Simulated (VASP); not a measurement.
# GaP2 (I4/mcm) in VASP: single point with PBE

Aim: the single point of GaP2 with PBE.

All numbers are computed with VASP 6.6.1; they aren't measurements. Logs are shortened: lines on timing, memory, paths and dates and some standing lists are left out, and cuts for length are marked.

## 1. The cell of the first run

Symmetry: I4/mcm, No. 140, tetragonal system. Conventional cell: a = 6.329 Å, b = 6.329 Å, c = 5.268 Å, α = 90.00°, β = 90.00°, γ = 90.00°. Ga (site symmetry 422) has 2 Ga at 2.63 Å and 8 P at 2.70 Å within 3.5 Å. Within 3.6 Å of P (site symmetry m2m) lie 4 Ga at 2.70 Å and 11 P at 2.99 to 3.38 Å.

## 2. Single point, PBE

INCAR

```
SYSTEM = GaP2
PREC     = Accurate       ! precision mode
ENCUT    = 500            ! plane-wave cutoff, eV
EDIFF    = 1E-6           ! SCF threshold, eV
ISMEAR   = 0              ! smearing method
SIGMA    = 0.1            ! smearing width, eV
LREAL    = .False.        ! projectors in reciprocal space
LASPH    = .True.         ! aspherical terms in the spheres
NELM     = 120            ! most SCF steps
ALGO     = Normal         ! electronic algorithm
ISIF     = 2              ! what is computed and relaxed
LWAVE    = .False.        ! write WAVECAR
LCHARG   = .True.         ! write CHGCAR
GGA      = PE             ! functional
LELF     = .True.         ! ELF
LVHAR    = .True.       
NBANDS   = 32             ! bands
GGA_COMPAT= .False.
```

KPOINTS

```
regular mesh
0
Gamma
  4 4 4
  0 0 0
```

POSCAR

```
GaP2
1.0
   -3.1644635749      3.1644635749      2.6341031416
    3.1644635749     -3.1644635749      2.6341031416
    3.1644635749      3.1644635749     -2.6341031416
Ga P
2 4
Direct
    0.2500000000      0.2500000000      0.0000000000
    0.7500000000      0.7500000000      0.0000000000
    0.6670000000      0.1670000000      0.8340000000
    0.1670000000      0.3330000000      0.5000000000
    0.3330000000      0.8330000000      0.1660000000
    0.8330000000      0.6670000000      0.5000000000
```

Potentials or basis: VASP PAW PBE potentials, release 64 (Ga_d, P).

Command:

```console
> cat potpaw_PBE.64/Ga_d/POTCAR potpaw_PBE.64/P/POTCAR > POTCAR
> mpirun -np 1 vasp_std > vasp.out
```

OUTCAR:

```text
SYSTEM = GaP2
   PREC = Accurate
   ENCUT = 500
   EDIFF = 1E-6
   ISMEAR = 0
   LREAL = .False.
   LASPH = .True.
   NELM = 120
   ISIF = 2
   GGA = PE

 ion  position               nearest neighbor table
   1  0.250  0.250  0.000-   2 2.63   2 2.63   6 2.70   3 2.70   4 2.70   5 2.70   4 2.70   6 2.70
                             3 2.70   5 2.70
   2  0.750  0.750  0.000-   1 2.63   1 2.63   5 2.70   3 2.70   5 2.70   6 2.70   6 2.70   3 2.70
                             4 2.70   4 2.70
   3  0.667  0.167  0.834-   1 2.70   2 2.70   1 2.70   2 2.70
   4  0.167  0.333  0.500-   2 2.70   1 2.70   1 2.70   2 2.70
   5  0.333  0.833  0.166-   1 2.70   2 2.70   1 2.70   2 2.70
   6  0.833  0.667  0.500-   1 2.70   2 2.70   2 2.70   1 2.70

  LATTYP: Found a body centered tetragonal cell.
 ALAT       =     6.3289271498
 C/A-ratio  =     0.8324011572

  Lattice vectors:

 A1 = (  -3.1644635749,   3.1644635749,   2.6341031416)
 A2 = (   3.1644635749,  -3.1644635749,   2.6341031416)
 A3 = (   3.1644635749,   3.1644635749,  -2.6341031416)

Analysis of symmetry for initial positions (statically):
=====================================================================
 Subroutine PRICEL returns:
 Original cell was already a primitive cell.

 Routine SETGRP: Setting up the symmetry group for a
 body centered tetragonal supercell.

 Subroutine GETGRP returns: Found 16 space group operations
 (whereof  8 operations were pure point group operations)
 out of a pool of 16 trial point group operations.

The static configuration has the point symmetry C_4h.
 The point group associated with its full space group is D_4h.

Analysis of symmetry for dynamics (positions and initial velocities):
=====================================================================
 Subroutine PRICEL returns:
 Original cell was already a primitive cell.

 Routine SETGRP: Setting up the symmetry group for a
 body centered tetragonal supercell.

 Subroutine GETGRP returns: Found 16 space group operations
 (whereof  8 operations were pure point group operations)
 out of a pool of 16 trial point group operations.

The dynamic configuration has the point symmetry C_4h.
 The point group associated with its full space group is D_4h.

 Subroutine INISYM returns: Found 16 space group operations
 (whereof  8 operations are pure point group operations),
 and found     1 'primitive' translations

----------------------------------------------------------------------------------------

                                     Primitive cell

  volume of cell :     105.5098

  direct lattice vectors                    reciprocal lattice vectors
    -3.164463575  3.164463575  2.634103142     0.000000000  0.158004663  0.189817928
     3.164463575 -3.164463575  2.634103142     0.158004663  0.000000000  0.189817928
     3.164463575  3.164463575 -2.634103142     0.158004663  0.158004663  0.000000000

  length of vectors
     5.192895030  5.192895030  5.192895030     0.246974329  0.246974329  0.223452337

  position of ions in fractional coordinates (direct lattice)
     0.250000000  0.250000000  0.000000000
     0.750000000  0.750000000  0.000000000
     0.667000000  0.167000000  0.834000000
     0.167000000  0.333000000  0.500000000
     0.333000000  0.833000000  0.166000000
     0.833000000  0.667000000  0.500000000

  ion indices of the primitive-cell ions
   primitive index   ion index
                 1           1
                 2           2
                 3           3
                 4           4
                 5           5
                 6           6

----------------------------------------------------------------------------------------

 KPOINTS: regular mesh

Automatic generation of k-mesh.
 Grid dimensions read from file:
 generate k-points for:    4    4    4

 Generating k-lattice:

  Cartesian coordinates                     Fractional coordinates (reciprocal lattice)
     0.000000000  0.039501166  0.047454482     0.250000000  0.000000000 -0.000000000
     0.039501166  0.000000000  0.047454482     0.000000000  0.250000000 -0.000000000
     0.039501166  0.039501166  0.000000000     0.000000000  0.000000000  0.250000000

  Length of vectors
     0.061743582  0.061743582  0.055863084

  Shift w.r.t. Gamma in fractional coordinates (k-lattice)
     0.000000000  0.000000000  0.000000000

 Subroutine IBZKPT returns following result:
 ===========================================

 Found     13 irreducible k-points:

 Following reciprocal coordinates:
            Coordinates               Weight
  0.000000  0.000000  0.000000      1.000000
  0.250000 -0.000000  0.000000      8.000000
  0.500000 -0.000000  0.000000      4.000000
  0.250000  0.250000  0.000000      8.000000
  0.500000  0.250000  0.000000     16.000000
 -0.250000  0.250000  0.000000      4.000000
  0.500000  0.500000  0.000000      2.000000
  0.250000  0.250000  0.250000      2.000000
 -0.250000  0.250000  0.250000      4.000000
  0.500000  0.500000  0.250000      4.000000
 -0.250000  0.500000  0.250000      8.000000
 -0.250000 -0.250000  0.250000      2.000000
  0.500000  0.500000  0.500000      1.000000
   k-points           NKPTS =     13   k-points in BZ     NKDIM =     13   number of bands    NBANDS=     32
   number of dos      NEDOS =    301   number of ions     NIONS =      6
   total plane-waves  NPLWV =  64000
   dimension x,y,z NGX =    40 NGY =   40 NGZ =   40
   dimension x,y,z NGXF=    80 NGYF=   80 NGZF=   80
   ions per type =               2   4
   NGX,Y,Z   is equivalent  to a cutoff of  12.81, 12.81, 12.81 a.u.
   NGXF,Y,Z  is equivalent  to a cutoff of  25.61, 25.61, 25.61 a.u.
 SYSTEM =  GaP2
   PREC   = accura    normal or accurate (medium, high low for compatibility)
   ISTART =      0    job   : 0-new  1-cont  2-samecut
   ICHARG =      2    charge: 1-file 2-atom 10-const
   ISPIN  =      1    spin polarized calculation?
   LNONCOLLINEAR =      F non collinear calculations
   LSORBIT =      F    spin-orbit coupling
   LASPH  =      T    aspherical Exc in radial PAW
   ENCUT  =  500.0 eV  36.75 Ry    6.06 a.u.   9.47  9.47  9.47*2*pi/ulx,y,z
   NELM   =    120;   NELMIN=  2; NELMDL= -5     # of ELM steps
   EDIFF  = 0.1E-05   stopping-criterion for ELM
   LREAL  =      F    real-space projection
   EDIFFG = 0.1E-04   stopping-criterion for IOM
   NSW    =      0    number of steps for IOM
   IBRION =     -1    ionic relax: 0-MD 1-quasi-New 2-CG
   NFREE  =      0    steps in history (QN), initial steepest desc. (CG)
   ISIF   =      2    stress and relaxation
   ISYM   =      2    0-nonsym 1-usesym 2-fastsym
   POTIM  = 0.5000    time-step for ionic-motion
   TEBEG  =    0.0;   TEEND  =   0.0 temperature during run
   PSTRESS=    0.0 pullay stress
   NELECT =      46.0000    total number of electrons
   NUPDOWN=      -1.0000    fix difference up-down
   EMIN   =  10.00;   EMAX   =-10.00  energy-range for DOS
   EFERMI =   0.00;   METHOD = LEGACY
   ISMEAR =     0;   SIGMA  =   0.10  broadening in eV -4-tet -1-fermi 0-gaus
   EFERMI_NEDOS =   21; number of points for ismear=-14 and -15
   IALGO  =     38    algorithm
   IMIX   =      4    mixing-type and parameters
     AMIX     =   0.40;   BMIX     =  1.00
     AMIX_MAG =   1.60;   BMIX_MAG =  1.00
  volume/ion in A,a.u.               =      17.58       118.67
  Fermi-wavevector in a.u.,A,eV,Ry     =   1.241356  2.345823 20.966108  1.540965
  Thomas-Fermi vector in A             =   2.375758
   LORBIT       =      0    0 simple, 1 ext, 2 COOP (PROOUT), +10 PAW based schemes
   GGA     = PE    functional components
   LHFCALC =     F    Hartree Fock is set to
   AEXX    =    0.0000 exact exchange contribution
   IVDW    =     0    specifies the selected vdW correction
   LEPSILON=     F    determine dielectric tensor
   LRPA    =     F    only Hartree local field effects (RPA)
 non-spin polarized calculation
 Gauss-broadening in eV      SIGMA  =   0.10
  energy-cutoff  :      500.00
  volume of cell :      105.51
 maximum number of plane-waves:      2706
 NGX is ok and might be reduce to    40

 number of electron      46.0000019 magnetization

 Free energy of the ion-electron system (eV)
  ---------------------------------------------------
  ext. energy  EPLUGINS =         0.00000000
  ---------------------------------------------------
  free energy    TOTEN  =       -23.05901665 eV

  energy without entropy =      -23.04071953  energy(sigma->0) =      -23.04986809

 E-fermi :   6.7749     XC(G=0): -10.8210

 val. band max:        6.7634570382   @ k =   0.5000   0.5000   0.5000
 cond. band min:       6.7818778325   @ k =  -0.2500   0.2500   0.2500
 fundamental gap:      0.0184207943
 Fermi energy:         6.7749283293

 k-point     1 :       0.0000    0.0000    0.0000
  band No.  band energies     occupation
      1      -8.5933      2.00000
      2      -8.4668      2.00000
      3      -8.4668      2.00000
      4      -8.3400      2.00000
      5      -8.2603      2.00000
      6      -8.2206      2.00000
[... 24 lines left out ...]
     31      13.0544      0.00000
     32      15.3679      0.00000

 k-point     2 :       0.2500   -0.0000    0.0000
  band No.  band energies     occupation
      1      -8.5111      2.00000
      2      -8.4224      2.00000
      3      -8.4214      2.00000
      4      -8.3181      2.00000
      5      -8.2575      2.00000
      6      -8.2283      2.00000
[... 24 lines left out ...]
     31      12.5764      0.00000
     32      13.4502      0.00000
[... 348 lines left out ...]
     31      12.2886      0.00000
     32      12.9541      0.00000

 k-point    13 :       0.5000    0.5000    0.5000
  band No.  band energies     occupation
      1      -8.5917      2.00000
      2      -8.4352      2.00000
      3      -8.4352      2.00000
      4      -8.2967      2.00000
      5      -8.2666      2.00000
      6      -8.2409      2.00000
[... 24 lines left out ...]
     31      11.2994      0.00000
     32      11.8106      0.00000

------------------------ aborting loop because EDIFF is reached ----------------------------------------

  FORCE on cell =-STRESS in cart. coord.  units (eV):
  Direction    XX          YY          ZZ          XY          YZ          ZX
  --------------------------------------------------------------------------------------
  -------------------------------------------------------------------------------------
  Total       -3.0302950     -3.0302950      1.3409415      0.0000000      0.0000000      0.0000000
  in kB      -46.0153283    -46.0153283     20.3623289      0.0000000      0.0000000      0.0000000
  external PRESSURE =     -23.8894426 kB  Pullay stress =       0.0000000 kB

 VOLUME and BASIS-vectors are now :
 -----------------------------------------------------------------------------
  energy-cutoff  :      500.00
  volume of cell :      105.51
      direct lattice vectors                 reciprocal lattice vectors
    -3.164463575  3.164463575  2.634103142     0.000000000  0.158004663  0.189817928
     3.164463575 -3.164463575  2.634103142     0.158004663  0.000000000  0.189817928
     3.164463575  3.164463575 -2.634103142     0.158004663  0.158004663  0.000000000

 POSITION                                       TOTAL-FORCE (eV/Angst)
 -----------------------------------------------------------------------------------
      0.00000      0.00000      1.31705         0.000000     -0.000000     -0.000000
      0.00000      0.00000      3.95115         0.000000     -0.000000     -0.000000
      1.05693      4.22139      0.00000        -0.246521     -0.246521     -0.000000
      2.10753      1.05693      0.00000         0.246521     -0.246521     -0.000000
      2.10753     -1.05693      2.63410         0.246521      0.246521      0.000000
      1.05693      2.10753      2.63410        -0.246521      0.246521     -0.000000
 -----------------------------------------------------------------------------------
    total drift:                               -0.000000     -0.000000      0.000000

  FREE ENERGIE OF THE ION-ELECTRON SYSTEM (eV)
  ---------------------------------------------------
  free  energy   TOTEN  =       -23.0590166491 eV

  energy  without entropy=      -23.0407195350  energy(sigma->0) =      -23.04986809
```

Run time: 37 s. Hardware: 1 thread of Intel Xeon 8481C, shared host; peak memory 0.24 GiB.

What came out:

* Free energy: -23.0590 eV
* Pressure: -2.4 GPa
* Largest force: 0.349 eV/Å
* Band gap on the k mesh: zero (bands 23 and 24 overlap by 1.83 eV)

Forces on the atoms (eV/Å):
```
Ga   0.000  0.000  0.000
Ga   0.000  0.000  0.000
P   -0.247 -0.247  0.000
P    0.247 -0.247  0.000
P    0.247  0.247  0.000
P   -0.247  0.247  0.000
```

Stress tensor (GPa, compression positive):
```
-4.60  0.00  0.00
 0.00 -4.60  0.00
 0.00  0.00  2.04
```

Caveat: the k points lie up to 0.39 Å⁻¹ apart, too coarse for converged energies and pressures of a metal.
